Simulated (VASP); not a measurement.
# RuIBr in VASP: settings compared

RuIBr is run at these levels: PBE, r2SCAN; tasks: single point.

All numbers are computed with VASP 6.6.1; they aren't measurements. Logs are shortened: lines on timing, memory, paths and dates and some standing lists are left out, and cuts for length are marked.

## Step 1: The cell of the first run

The cell holds a slab with vacuum, 3 atoms: a = 3.739 Å, b = 3.739 Å, c = 30.965 Å, α = 90.00°, β = 90.00°, γ = 120.00°.

## Step 2: Single point, PBE

INCAR

```
SYSTEM = RuIBr
ALGO     = Normal         ! electronic algorithm
DIPOL    = 0.5 0.5 0.291
EDIFF    = 1E-6           ! SCF threshold, eV
ENCUT    = 520            ! plane-wave cutoff, eV
GGA      = PE             ! functional
IDIPOL   = 3            
ISIF     = 2              ! what is computed and relaxed
ISMEAR   = 0              ! smearing method
LASPH    = .TRUE.         ! aspherical terms in the spheres
LCHARG   = .FALSE.        ! write CHGCAR
LDIPOL   = .TRUE.       
LREAL    = .FALSE.        ! projectors in reciprocal space
LWAVE    = .FALSE.        ! write WAVECAR
NBANDS   = 21             ! bands
NELM     = 60             ! most SCF steps
PREC     = Accurate       ! precision mode
SIGMA    = 0.01           ! smearing width, eV
```

KPOINTS

```
k-points
0
G
  12 12 1
  0 0 0
```

POSCAR

```
RuIBr
1.0
    3.7389872637      0.0000000000      0.0000000000
   -1.8694936318      3.2380579548      0.0000000000
    0.0000000000      0.0000000000     30.9649853632
Ru Br I
1 1 1
Direct
    0.3333333333      0.6666666667      0.2846937217
    0.6666666667      0.3333333333      0.3458698887
    0.6666666667      0.3333333333      0.2413890059
```

Potentials or basis: VASP PAW PBE potentials, release 64 (Ru_pv, Br, I).

On the command line:

```console
> cat potpaw_PBE.64/Ru_pv/POTCAR potpaw_PBE.64/Br/POTCAR potpaw_PBE.64/I/POTCAR > POTCAR
> mpirun -np 1 vasp_std > vasp.out
```

OUTCAR:

```text
SYSTEM = RuIBr
   EDIFF = 1E-6
   ENCUT = 520
   GGA = PE
   ISIF = 2
   ISMEAR = 0
   LASPH = .TRUE.
   LREAL = .FALSE.
   NELM = 60
   PREC = Accurate

 ion  position               nearest neighbor table
   1  0.333  0.667  0.285-   3 2.54   3 2.54   3 2.54   2 2.87   2 2.87   2 2.87
   2  0.667  0.333  0.346-   1 2.87   1 2.87   1 2.87
   3  0.667  0.333  0.241-   1 2.54   1 2.54   1 2.54

  LATTYP: Found a hexagonal cell.
 ALAT       =     3.7389872637
 C/A-ratio  =     8.2816503987

  Lattice vectors:

 A1 = (   3.7389872637,   0.0000000000,   0.0000000000)
 A2 = (  -1.8694936318,   3.2380579548,   0.0000000000)
 A3 = (   0.0000000000,   0.0000000000,  30.9649853632)

Analysis of symmetry for initial positions (statically):
=====================================================================
 Subroutine PRICEL returns:
 Original cell was already a primitive cell.

 Routine SETGRP: Setting up the symmetry group for a
 hexagonal supercell.

 Subroutine GETGRP returns: Found  6 space group operations
 (whereof  6 operations were pure point group operations)
 out of a pool of 24 trial point group operations.

The static configuration has the point symmetry C_3v.

Analysis of symmetry for dynamics (positions and initial velocities):
=====================================================================
 Subroutine PRICEL returns:
 Original cell was already a primitive cell.

 Routine SETGRP: Setting up the symmetry group for a
 hexagonal supercell.

 Subroutine GETGRP returns: Found  6 space group operations
 (whereof  6 operations were pure point group operations)
 out of a pool of 24 trial point group operations.

The dynamic configuration has the point symmetry C_3v.

 Subroutine INISYM returns: Found  6 space group operations
 (whereof  6 operations are pure point group operations),
 and found     1 'primitive' translations

----------------------------------------------------------------------------------------

                                     Primitive cell

  volume of cell :     374.8949

  direct lattice vectors                    reciprocal lattice vectors
     3.738987264  0.000000000  0.000000000     0.267452101  0.154413543  0.000000000
    -1.869493632  3.238057955  0.000000000     0.000000000  0.308827085  0.000000000
     0.000000000  0.000000000 30.964985363     0.000000000  0.000000000  0.032294541

  length of vectors
     3.738987264  3.738987264 30.964985363     0.308827085  0.308827085  0.032294541

  position of ions in fractional coordinates (direct lattice)
     0.333333333  0.666666667  0.284693722
     0.666666667  0.333333333  0.345869889
     0.666666667  0.333333333  0.241389006

  ion indices of the primitive-cell ions
   primitive index   ion index
                 1           1
                 2           2
                 3           3

----------------------------------------------------------------------------------------

 KPOINTS: k-points

Automatic generation of k-mesh.
 Grid dimensions read from file:
 generate k-points for:   12   12    1

 Generating k-lattice:

  Cartesian coordinates                     Fractional coordinates (reciprocal lattice)
     0.022287675  0.012867795  0.000000000     0.083333333  0.000000000  0.000000000
     0.000000000  0.025735590  0.000000000     0.000000000  0.083333333  0.000000000
     0.000000000  0.000000000  0.032294541     0.000000000  0.000000000  1.000000000

  Length of vectors
     0.025735590  0.025735590  0.032294541

  Shift w.r.t. Gamma in fractional coordinates (k-lattice)
     0.000000000  0.000000000  0.000000000

 Subroutine IBZKPT returns following result:
 ===========================================

 Found     19 irreducible k-points:

 Following reciprocal coordinates:
            Coordinates               Weight
  0.000000  0.000000  0.000000      1.000000
  0.083333 -0.000000  0.000000      6.000000
  0.166667 -0.000000  0.000000      6.000000
  0.250000 -0.000000  0.000000      6.000000
  0.333333 -0.000000  0.000000      6.000000
  0.416667 -0.000000  0.000000      6.000000
[... 11 lines left out ...]
  0.333333  0.250000  0.000000     12.000000
  0.333333  0.333333  0.000000      2.000000
   k-points           NKPTS =     19   k-points in BZ     NKDIM =     19   number of bands    NBANDS=     21
   number of dos      NEDOS =    301   number of ions     NIONS =      3
   total plane-waves  NPLWV = 188160
   dimension x,y,z NGX =    28 NGY =   28 NGZ =  240
   dimension x,y,z NGXF=    56 NGYF=   56 NGZF=  480
   ions per type =               1   1   1
   NGX,Y,Z   is equivalent  to a cutoff of  12.45, 12.45, 12.89 a.u.
   NGXF,Y,Z  is equivalent  to a cutoff of  24.90, 24.90, 25.77 a.u.
 SYSTEM =  RuIBr
   PREC   = accura    normal or accurate (medium, high low for compatibility)
   ISTART =      0    job   : 0-new  1-cont  2-samecut
   ICHARG =      2    charge: 1-file 2-atom 10-const
   ISPIN  =      1    spin polarized calculation?
   LNONCOLLINEAR =      F non collinear calculations
   LSORBIT =      F    spin-orbit coupling
   LASPH  =      T    aspherical Exc in radial PAW
   ENCUT  =  520.0 eV  38.22 Ry    6.18 a.u.   6.95  6.95 57.57*2*pi/ulx,y,z
   NELM   =     60;   NELMIN=  2; NELMDL= -5     # of ELM steps
   EDIFF  = 0.1E-05   stopping-criterion for ELM
   LREAL  =      F    real-space projection
   EDIFFG = 0.1E-04   stopping-criterion for IOM
   NSW    =      0    number of steps for IOM
   IBRION =     -1    ionic relax: 0-MD 1-quasi-New 2-CG
   NFREE  =      0    steps in history (QN), initial steepest desc. (CG)
   ISIF   =      2    stress and relaxation
   ISYM   =      2    0-nonsym 1-usesym 2-fastsym
   POTIM  = 0.5000    time-step for ionic-motion
   TEBEG  =    0.0;   TEEND  =   0.0 temperature during run
   PSTRESS=    0.0 pullay stress
   NELECT =      28.0000    total number of electrons
   NUPDOWN=      -1.0000    fix difference up-down
   EMIN   =  10.00;   EMAX   =-10.00  energy-range for DOS
   EFERMI =   0.00;   METHOD = LEGACY
   ISMEAR =     0;   SIGMA  =   0.01  broadening in eV -4-tet -1-fermi 0-gaus
   EFERMI_NEDOS =   21; number of points for ismear=-14 and -15
   IALGO  =     38    algorithm
   IMIX   =      4    mixing-type and parameters
     AMIX     =   0.40;   BMIX     =  1.00
     AMIX_MAG =   1.60;   BMIX_MAG =  1.00
  volume/ion in A,a.u.               =     124.96       843.31
  Fermi-wavevector in a.u.,A,eV,Ry     =   0.689431  1.302836  6.467061  0.475316
  Thomas-Fermi vector in A             =   1.770514
   LORBIT       =      0    0 simple, 1 ext, 2 COOP (PROOUT), +10 PAW based schemes
   GGA     = PE    functional components
   LHFCALC =     F    Hartree Fock is set to
   AEXX    =    0.0000 exact exchange contribution
   IVDW    =     0    specifies the selected vdW correction
   LEPSILON=     F    determine dielectric tensor
   LRPA    =     F    only Hartree local field effects (RPA)
 non-spin polarized calculation
 Gauss-broadening in eV      SIGMA  =   0.01
  energy-cutoff  :      520.00
  volume of cell :      374.89
 maximum number of plane-waves:     10132
 NGX is ok and might be reduce to    28
   NGX = 13   NGY = 13   NGZ =115

 number of electron      27.9999998 magnetization

 dipolmoment           0.000000      0.000000      0.156513 electrons x Angstroem

 Free energy of the ion-electron system (eV)
  ---------------------------------------------------
  ext. energy  EPLUGINS =         0.00000000
  ---------------------------------------------------
  free energy    TOTEN  =       -11.36887656 eV

  energy without entropy =      -11.36887656  energy(sigma->0) =      -11.36887656

 E-fermi :  -2.4156     XC(G=0):  -2.3809

 val. band max:       -2.4988798116   @ k =   0.3333   0.3333   0.0000
 cond. band min:      -1.9273055051   @ k =   0.1667   0.1667   0.0000
 fundamental gap:      0.5715743065
 Fermi energy:        -2.4156394764

 k-point     1 :       0.0000    0.0000    0.0000
  band No.  band energies     occupation
      1     -45.0230      2.00000
      2     -44.7689      2.00000
      3     -44.7689      2.00000
      4     -17.9631      2.00000
      5     -17.1633      2.00000
      6      -8.6453      2.00000
[... 13 lines left out ...]
     20       2.1179      0.00000
     21       2.4724      0.00000

 k-point     2 :       0.0833   -0.0000    0.0000
  band No.  band energies     occupation
      1     -45.0226      2.00000
      2     -44.7708      2.00000
      3     -44.7693      2.00000
      4     -17.9159      2.00000
      5     -17.1375      2.00000
      6      -8.5812      2.00000
[... 13 lines left out ...]
     20       2.2207      0.00000
     21       2.7378      0.00000

 k-point     3 :       0.1667   -0.0000    0.0000
  band No.  band energies     occupation
      1     -45.0216      2.00000
      2     -44.7761      2.00000
      3     -44.7705      2.00000
      4     -17.7834      2.00000
      5     -17.0645      2.00000
      6      -8.4114      2.00000
[... 13 lines left out ...]
     20       2.5288      0.00000
     21       3.1963      0.00000
[... 337 lines left out ...]
 k-point    18 :       0.3333    0.2500    0.0000
  band No.  band energies     occupation
      1     -45.0167      2.00000
      2     -44.7937      2.00000
      3     -44.7829      2.00000
      4     -17.1290      2.00000
      5     -16.6456      2.00000
      6      -8.8078      2.00000
[... 13 lines left out ...]
     20       4.5803      0.00000
     21       4.8324      0.00000

 k-point    19 :       0.3333    0.3333    0.0000
  band No.  band energies     occupation
      1     -45.0165      2.00000
      2     -44.7926      2.00000
      3     -44.7852      2.00000
      4     -17.1038      2.00000
      5     -16.6243      2.00000
      6      -8.6520      2.00000
[... 13 lines left out ...]
     20       4.5274      0.00000
     21       5.0935      0.00000

------------------------ aborting loop because EDIFF is reached ----------------------------------------

 vacuum level on the upper side and lower side of the slab       (xc-potential included)         1.144        -1.156

  FORCE on cell =-STRESS in cart. coord.  units (eV):
  Direction    XX          YY          ZZ          XY          YZ          ZX
  --------------------------------------------------------------------------------------
  -------------------------------------------------------------------------------------
  Total        0.4209899      0.4209899      0.2270299      0.0000000     -0.0000000     -0.0000000
  in kB        1.7991724      1.7991724      0.9702513      0.0000000     -0.0000000     -0.0000000
  external PRESSURE =       1.5228654 kB  Pullay stress =       0.0000000 kB

 VOLUME and BASIS-vectors are now :
 -----------------------------------------------------------------------------
  energy-cutoff  :      520.00
  volume of cell :      374.89
      direct lattice vectors                 reciprocal lattice vectors
     3.738987264  0.000000000  0.000000000     0.267452101  0.154413543  0.000000000
    -1.869493632  3.238057955  0.000000000     0.000000000  0.308827085  0.000000000
     0.000000000  0.000000000 30.964985363     0.000000000  0.000000000  0.032294541

 POSITION                                       TOTAL-FORCE (eV/Angst)
 -----------------------------------------------------------------------------------
     -0.00000      2.15871      8.81554        -0.000000      0.000000     -0.022685
      1.86949      1.07935     10.70986        -0.000000     -0.000000      0.081626
      1.86949      1.07935      7.47461         0.000000     -0.000000     -0.058941
 -----------------------------------------------------------------------------------
    total drift:                               -0.000000     -0.000000     -0.000179

  FREE ENERGIE OF THE ION-ELECTRON SYSTEM (eV)
  ---------------------------------------------------
  free  energy   TOTEN  =       -11.3688765614 eV

  energy  without entropy=      -11.3688765614  energy(sigma->0) =      -11.36887656

 vacuum level on the upper side and lower side of the slab         3.307         0.968
```

Run time: 4.1 min. Hardware: 1 thread of Intel Xeon Platinum 8259CL at 2.50GHz (Skylake/Cascade Lake), shared host; peak memory 0.55 GiB.

Results:

| Quantity | Value |
| --- | --- |
| Free energy | -11.3689 eV |
| Largest force | 0.082 eV/Å |
| Band gap on the k mesh | 0.57 eV (least direct gap 0.64 eV) |

Forces in eV/Å, atoms in the order of the input:
```
Ru   0.000  0.000 -0.023
Br   0.000  0.000  0.082
I    0.000  0.000 -0.059
```

Caveat: spin-orbit coupling is left out, which moves the levels of the heavy elements.

## Step 3: Single point, r2SCAN

POSCAR is that of step 2.

INCAR.step1

```
ALGO = Normal
DIPOL = 0.5 0.5 0.291
EDIFF = 1E-4
ENCUT = 520
GGA = PE
IDIPOL = 3
ISMEAR = 0
LASPH = True
LCHARG = False
LDIPOL = True
LREAL = False
LWAVE = True
NBANDS = 21
NELM = 60
PREC = Accurate
SIGMA = 0.01
```

INCAR.step2

```
ALGO = Normal
DIPOL = 0.5 0.5 0.291
EDIFF = 1E-7
ENCUT = 520
IDIPOL = 3
ISIF = 2
ISMEAR = 0
ISTART = 1
LASPH = True
LCHARG = False
LDIPOL = True
LMIXTAU = True
LREAL = False
LWAVE = False
METAGGA = R2SCAN
NBANDS = 21
NELM = 60
PREC = Accurate
SIGMA = 0.01
```

KPOINTS

```
k-points
0
Gamma
  12 12 1
```

Potentials or basis: VASP PAW PBE potentials, release 64 (Ru_pv, Br, I).

On the command line:

```console
> cat potpaw_PBE.64/Ru_pv/POTCAR potpaw_PBE.64/Br/POTCAR potpaw_PBE.64/I/POTCAR > POTCAR
> cp INCAR.step1 INCAR
> mpirun -np 1 vasp_std > vasp.out
> cp INCAR.step2 INCAR
> mpirun -np 1 vasp_std > vasp.out
```

Wall time 18 min (1 thread of Intel Xeon Platinum 8259CL at 2.50GHz (Skylake/Cascade Lake), shared host); peak memory 0.59 GiB.

It converged, with:

- Free energy: -62.4365 eV
- Largest force: 0.028 eV/Å
- Band gap on the k mesh: 0.81 eV (least direct gap 0.85 eV)

Forces in eV/Å, atoms in the order of the input:
```
Ru   0.000  0.000 -0.028
Br   0.000  0.000  0.004
I    0.000  0.000  0.025
```

Levels at points of the mesh, in eV from the valence-band top:
```
           k point  band 10  band 11  band 12  band 13  band 14  band 15  band 16  band 17  band 18  band 19
(0.00, 0.00, 0.00)    -2.48    -2.48    -0.99    -0.27    -0.27     1.42     1.42     3.37     3.93     4.31
(0.50, 0.00, 0.00)    -2.70    -2.48    -1.70    -0.62    -0.59     0.90     1.35     3.83     5.41     6.69
```

Caveat: the PAW data sets were made with another functional, which shifts forces and pressure a little; spin-orbit coupling is left out, which moves the levels of the heavy elements.
